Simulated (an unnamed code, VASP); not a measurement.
**Two plane-wave programs on ZnO**

Contents of POSCAR:

```
ZnO
1.0
    0.0000000000      2.1444392384      2.1444392384
    2.1444392384      0.0000000000      2.1444392384
    2.1444392384      2.1444392384      0.0000000000
Zn O
1 1
Direct
    0.0000000000      0.0000000000      0.0000000000
    0.5000000000      0.5000000000      0.5000000000
```

File INCAR.step1:

```
SYSTEM = ZnO
PREC = Accurate
ENCUT = 1480
ISMEAR = 0
SIGMA = 0.01
LREAL = .FALSE.
LASPH = .TRUE.
NELM = 120
NBANDS = 16
GGA = PE
ALGO = Normal
EDIFF = 1E-5
LWAVE = .TRUE.
LCHARG = .FALSE.
GGA_COMPAT = .FALSE.
```

File INCAR.step2:

```
SYSTEM = ZnO
PREC = Accurate
ENCUT = 1480
EDIFF = 1E-6
ISMEAR = 0
SIGMA = 0.01
LREAL = .FALSE.
LASPH = .TRUE.
NELM = 120
ALGO = Normal
ISIF = 2
LWAVE = .FALSE.
LCHARG = .FALSE.
METAGGA = R2SCAN
LMIXTAU = .TRUE.
NBANDS = 16
ISTART = 1
GGA_COMPAT = .FALSE.
```

KPOINTS

```
Automatic mesh
0
G
  10 10 10
  0 0 0
```

Input for the unnamed code:

```yaml
crystal:
  lattice:
    - [0.0, 2.1444392384, 2.1444392384]
    - [2.1444392384, 0.0, 2.1444392384]
    - [2.1444392384, 2.1444392384, 0.0]
  atoms:
    - { symbol: Zn, position: [0.0, 0.0, 0.0] }
    - { symbol: O, position: [0.5, 0.5, 0.5] }
kpoints:
  mp_grid: { grid: [10, 10, 10] }
  band_path:
    path:
      - [0.0, 0.0, 0.0]
      - [0.5, 0.0, 0.5]
      - [0.625, 0.25, 0.625]
      - [0.375, 0.375, 0.75]
      - [0.5, 0.5, 0.5]
      - [0.5, 0.25, 0.75]
    npoints: 1
hamiltonian:
  xc: r2scan
scf:
  occupations: { method: fixed }
  n_extra_bands: 4
output:
  forces: true
  stress: true
  eigenvalues: true
```

Change from the starting cell: hydrostatic strain +0.5%.

Alike in both runs: task single point; functional r2SCAN; k mesh 10 × 10 × 10; no spin polarisation.

|  | VASP | unnamed code |
| --- | --- | --- |
| version | VASP 6.6.1 | unnamed code |
| potentials or method | VASP PAW PBE potentials, release 64 (Zn, O_h) | plane waves, PAW |
| plane-wave cutoff (eV) | 1480 | 500 |
| occupations | gaussian, width 0.01 eV | fixed |
| valence electrons in the cell | 18 | 18 |

```tsv
	VASP	unnamed code	unnamed code less VASP
gap on the k mesh at the Fermi level (eV)	1.48	1.49	+0.016
pressure (GPa)	-1.7	-2.8	-1.13
```

VASP's potentials were made for PBE, not for r2SCAN.
